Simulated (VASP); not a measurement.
Wanted: the native input for a VASP 6.6.1 run.

```yaml
Task: single point
Functional: HSE06
Potentials_or_basis: VASP PAW PBE potentials, release 64 (Mg, Al, O, Ga_d)
Cutoff: 520 eV
k_mesh: 1 × 1 × 1
Occupations: fermi-dirac, width 0.05 eV
Spin: no spin polarisation
Dipole_correction: no
Grid_for_exact_exchange_PRECFOCK: Fast
Further_INCAR_settings: LREAL = Auto; ALGO = Normal; EDIFF = 1e-06; NBANDS = 177
Share_of_exact_exchange: 0.25
Screening_parameter: 0.2079 1/Å
```

Crystal: Mg8Al13Ga3O32.

```
Mg Al O Ga
1.0
     8.15513    0.00000    0.00000
     0.00000    8.15513    0.00000
     0.00000    0.00000    8.15513
Mg Al O Ga
8 13 32 3
Direct
  0.87184 0.37387 0.37584
  0.37714 0.87590 0.37583
  0.37715 0.37397 0.87397
  0.12251 0.12405 0.12380
  0.87198 0.87560 0.87415
  0.62789 0.62599 0.12385
  0.62769 0.12425 0.62557
  0.12254 0.62589 0.62574
  0.50157 0.00166 0.99871
  0.74981 0.24983 0.99970
  0.74985 0.99999 0.24982
  0.99602 0.49922 0.99938
  0.99805 0.99826 0.50103
  0.50359 0.50063 0.50036
  0.50358 0.24948 0.24913
  0.74984 0.75004 0.49992
  0.24985 0.99997 0.74987
  0.74984 0.49992 0.74985
  0.99613 0.75045 0.25054
  0.99811 0.24880 0.75153
  0.50160 0.75112 0.74816
  0.51461 0.01348 0.23561
  0.73744 0.23497 0.23519
  0.51541 0.23700 0.01329
  0.73651 0.01450 0.01335
  0.00532 0.51429 0.23541
  0.23144 0.74211 0.24055
  0.00436 0.73499 0.01467
  0.23135 0.50910 0.00752
  0.01261 0.01231 0.73749
  0.23374 0.23402 0.74299
  0.00641 0.23382 0.51585
  0.23375 0.00675 0.51561
  0.26828 0.25779 0.25911
  0.49441 0.48568 0.26435
  0.49530 0.26491 0.48502
  0.26827 0.49076 0.49215
  0.51457 0.51422 0.73635
  0.73638 0.73627 0.73516
  0.51544 0.73649 0.51278
  0.73762 0.51443 0.51468
  0.76228 0.76496 0.26444
  0.98508 0.98645 0.26414
  0.98428 0.76289 0.48639
  0.76313 0.98539 0.48633
  0.76330 0.26363 0.76446
  0.98507 0.48568 0.76333
  0.98420 0.26340 0.98690
  0.76203 0.48547 0.98494
  0.26595 0.76587 0.75669
  0.48712 0.98753 0.76223
  0.49322 0.76607 0.98390
  0.26593 0.99317 0.98409
  0.24857 0.75145 0.99830
  0.25110 0.24844 0.50135
  0.24986 0.49994 0.24982
```

These files were run (other wordings do the same):

POSCAR

```
Mg8Al13Ga3O32
1.0
    8.1551260000      0.0000000000      0.0000000000
    0.0000000000      8.1551260000      0.0000000000
    0.0000000000      0.0000000000      8.1551260000
Mg Al O Ga
8 13 32 3
Direct
    0.8718390000      0.3738720000      0.3758360000
    0.3771440000      0.8759040000      0.3758270000
    0.3771470000      0.3739720000      0.8739720000
    0.1225120000      0.1240520000      0.1237980000
    0.8719820000      0.8756020000      0.8741540000
    0.6278870000      0.6259940000      0.1238510000
    0.6276890000      0.1242510000      0.6255730000
    0.1225430000      0.6258880000      0.6257440000
    0.5015680000      0.0016550000      0.9987100000
    0.7498080000      0.2498340000      0.9997040000
    0.7498460000      0.9999910000      0.2498170000
    0.9960200000      0.4992230000      0.9993760000
    0.9980490000      0.9982560000      0.5010300000
    0.5035910000      0.5006330000      0.5003560000
    0.5035800000      0.2494810000      0.2491310000
    0.7498380000      0.7500390000      0.4999190000
    0.2498500000      0.9999670000      0.7498710000
    0.7498410000      0.4999200000      0.7498500000
    0.9961350000      0.7504460000      0.2505400000
    0.9981050000      0.2488040000      0.7515340000
    0.5016000000      0.7511190000      0.7481550000
    0.5146140000      0.0134790000      0.2356110000
    0.7374370000      0.2349740000      0.2351910000
    0.5154110000      0.2370020000      0.0132910000
    0.7365060000      0.0145040000      0.0133510000
    0.0053150000      0.5142950000      0.2354090000
    0.2314380000      0.7421070000      0.2405500000
    0.0043550000      0.7349880000      0.0146700000
    0.2313460000      0.5091020000      0.0075250000
    0.0126090000      0.0123150000      0.7374910000
    0.2337390000      0.2340200000      0.7429860000
    0.0064090000      0.2338230000      0.5158510000
    0.2337450000      0.0067530000      0.5156110000
    0.2682760000      0.2577930000      0.2591080000
    0.4944110000      0.4856800000      0.2643480000
    0.4952970000      0.2649100000      0.4850250000
    0.2682750000      0.4907610000      0.4921540000
    0.5145690000      0.5142230000      0.7363480000
    0.7363800000      0.7362670000      0.7351620000
    0.5154420000      0.7364880000      0.5127770000
    0.7376160000      0.5144250000      0.5146760000
    0.7622850000      0.7649610000      0.2644380000
    0.9850800000      0.9864530000      0.2641360000
    0.9842750000      0.7628850000      0.4863930000
    0.7631260000      0.9853910000      0.4863300000
    0.7633020000      0.2636260000      0.7644580000
    0.9850710000      0.4856850000      0.7633350000
    0.9842020000      0.2633990000      0.9869030000
    0.7620320000      0.4854700000      0.9849450000
    0.2659520000      0.7658750000      0.7566900000
    0.4871150000      0.9875310000      0.7622310000
    0.4932180000      0.7660720000      0.9839010000
    0.2659260000      0.9931670000      0.9840930000
    0.2485750000      0.7514470000      0.9983050000
    0.2510980000      0.2484380000      0.5013500000
    0.2498580000      0.4999450000      0.2498220000
```

INCAR.step1

```
SYSTEM = Mg8Al13Ga3O32
  PREC = Accurate
  ENCUT = 520
  EDIFF = 1E-5
  ISMEAR = -1
  SIGMA = 0.05
  LREAL = Auto
  LASPH = .True.
  NELM = 120
  ALGO = Normal
  ISIF = 2
  LWAVE = .True.
  LCHARG = .False.
  GGA = PE
  NBANDS = 177
  GGA_COMPAT = .False.
```

INCAR.step2

```
SYSTEM = Mg8Al13Ga3O32
  PREC = Accurate
  ENCUT = 520
  EDIFF = 1E-6
  ISMEAR = -1
  SIGMA = 0.05
  LREAL = Auto
  LASPH = .True.
  NELM = 120
  ALGO = Normal
  ISIF = 2
  LWAVE = .False.
  LCHARG = .False.
  GGA = PE
  LHFCALC = .True.
  HFSCREEN = 0.2079
  PRECFOCK = Fast
  ISTART = 1
  NBANDS = 177
  GGA_COMPAT = .False.
```

KPOINTS

```
Automatic mesh
0
Gamma
  1 1 1
  0 0 0
```

Potentials or basis: VASP PAW PBE potentials, release 64 (Mg, Al, O, Ga_d).

Launch:

```sh
$ cat potpaw_PBE.64/Mg/POTCAR potpaw_PBE.64/Al/POTCAR potpaw_PBE.64/O/POTCAR potpaw_PBE.64/Ga_d/POTCAR > POTCAR
$ cp INCAR.step1 INCAR
$ mpirun -np 1 vasp_gam > vasp.out
$ cp INCAR.step2 INCAR
$ mpirun -np 1 vasp_gam > vasp.out
```

Results of the run:

| Item | Value |
| --- | --- |
| Pressure | -2.2 GPa |
| Largest force | 0.131 eV/Å |
| Band gap on the k mesh | 6.53 eV |

Caveat: the k points lie up to 0.77 Å⁻¹ apart; the PAW data sets were made with another functional, which shifts forces and pressure a little.

It took 12 min on 1 thread of Intel(R) Xeon(R) Platinum 8375C CPU @ 2.90GHz (Ice Lake), on a shared host, peak memory 0.84 GiB.
